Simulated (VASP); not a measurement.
Wanted: the native input for a VASP 6.6.1 run.

| Quantity | Value |
| --- | --- |
| Task | single point |
| Functional | LDA |
| Potentials or basis | VASP PAW LDA potentials, release 64 (Na_pv, Hg) |
| Cutoff | 520 eV |
| k mesh | 5 × 5 × 6 |
| Occupations | fermi-dirac, width 0.1 eV |
| Spin | no spin polarisation |
| Dipole correction | no |
| Further INCAR settings | ALGO = Normal; EDIFF = 1e-06; NBANDS = 22 |

The structure of NaHg2 lies in POSCAR:

```
NaHg2
1.0
    5.1169600000     -0.0200900000      0.0004200000
   -2.5758700000      4.3872100000      0.0582800000
    0.0002700000      0.0433800000      3.2513700000
Na Hg
1 2
Direct
    0.0033700000      0.9950500000      0.0701500000
    0.3371900000      0.6537800000      0.4530700000
    0.6251900000      0.3019400000      0.4845300000
```

The input as run:

INCAR

```
SYSTEM = NaHg2
PREC     = Accurate       ! precision mode
ENCUT    = 520            ! plane-wave cutoff, eV
EDIFF    = 1E-6           ! SCF threshold, eV
ISMEAR   = -1             ! smearing method
SIGMA    = 0.1            ! smearing width, eV
LREAL    = .False.        ! projectors in reciprocal space
LASPH    = .True.         ! aspherical terms in the spheres
NELM     = 100            ! most SCF steps
ALGO     = Normal         ! electronic algorithm
ISIF     = 2              ! what is computed and relaxed
LWAVE    = .False.        ! write WAVECAR
LCHARG   = .False.        ! write CHGCAR
GGA      = CA             ! functional
NBANDS   = 22             ! bands
```

KPOINTS

```
Automatic mesh
0
Gamma
  5 5 6
  0 0 0
```

Potentials or basis: VASP PAW LDA potentials, release 64 (Na_pv, Hg).

The run is started by

```sh
$ cat potpaw_LDA.64/Na_pv/POTCAR potpaw_LDA.64/Hg/POTCAR > POTCAR
$ mpirun -np 1 vasp_std > vasp.out
```

It gave:

| Quantity | Value |
| --- | --- |
| Pressure | -2.4 GPa |
| Largest force | 0.564 eV/Å |

It took 26 s on 1 thread of Intel(R) Xeon(R) 6975P-C (Granite Rapids) (shared host), peak memory 0.23 GiB.
